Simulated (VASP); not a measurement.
Input of a VASP 6.6.1 run:

Contents of POSCAR:

```
SiO2
1.0
    0.0000000000      4.7167919478      7.3656044906
    2.3571954337      0.0000000000      7.3656044906
    2.3571954337      4.6512004453     -0.1024257739
Si O
4 8
Direct
    0.5614200265      0.5635273446      0.9360818059
    0.3103217311      0.3165233713      0.6919222462
    0.6885799735      0.6864726554      0.3139181941
    0.9396782689      0.9334766287      0.5580777538
    0.6250000000      0.1250000000      0.6250000000
    0.6250000000      0.6250000000      0.1250000000
    0.6250000000      0.6250000000      0.6250000000
    0.1250000000      0.6250000000      0.6250000000
    0.1900104930      0.8070720317      0.1817745337
    0.8169309809      0.1844574620      0.8103551326
    0.4330690191      0.0655425380      0.4396448674
    0.0599895070      0.4429279683      0.0682254663
```

Contents of INCAR.step1:

```
SYSTEM = SiO2
ALGO = Normal ; EDIFF = 1E-4
ENCUT = 520 ; GGA = PE
ISMEAR = 0 ; KPAR = 4
LASPH = .TRUE. ; LCHARG = .FALSE.
LREAL = .FALSE. ; LWAVE = .TRUE.
NBANDS = 44 ; NELM = 60
PREC = Accurate ; SIGMA = 0.02
```

INCAR.step2

```
SYSTEM = SiO2
ALGO = Normal ; EDIFF = 1E-7
ENCUT = 520 ; ISIF = 2
ISMEAR = 0 ; ISTART = 1
KPAR = 4 ; LASPH = .TRUE.
LCHARG = .TRUE. ; LMIXTAU = .TRUE.
LREAL = .FALSE. ; LVHAR = .TRUE.
LWAVE = .FALSE. ; METAGGA = R2SCAN
NBANDS = 44 ; NELM = 60
PREC = Accurate ; SIGMA = 0.02
```

KPOINTS

```
k-points
0
G
  6 6 6
  0 0 0
```

Potentials or basis: VASP PAW PBE potentials, release 64 (Si, O).

Command:

```sh
$ cat potpaw_PBE.64/Si/POTCAR potpaw_PBE.64/O/POTCAR > POTCAR
$ cp INCAR.step1 INCAR
$ mpirun -np 4 vasp_std > vasp.out
$ cp INCAR.step2 INCAR
$ mpirun -np 4 vasp_std > vasp.out
```

What does it give for the largest force?

0.041 eV/Å.

Predict the pressure.

0.1 GPa.

Predict the band gap on the k mesh.

6.36 eV.

Stress tensor (GPa, compression positive):
```
 0.04  0.79  2.37
 0.79  0.60  0.06
 2.37  0.06 -0.44
```

Caveat: the PAW data sets were made with another functional, which shifts forces and pressure a little. A k mesh can miss the band edges.

The r2SCAN single point behind this (12 atoms in its input) took 42 min (wall time) on 4 MPI ranks of virtual AMD Turin. The host was shared with other jobs.
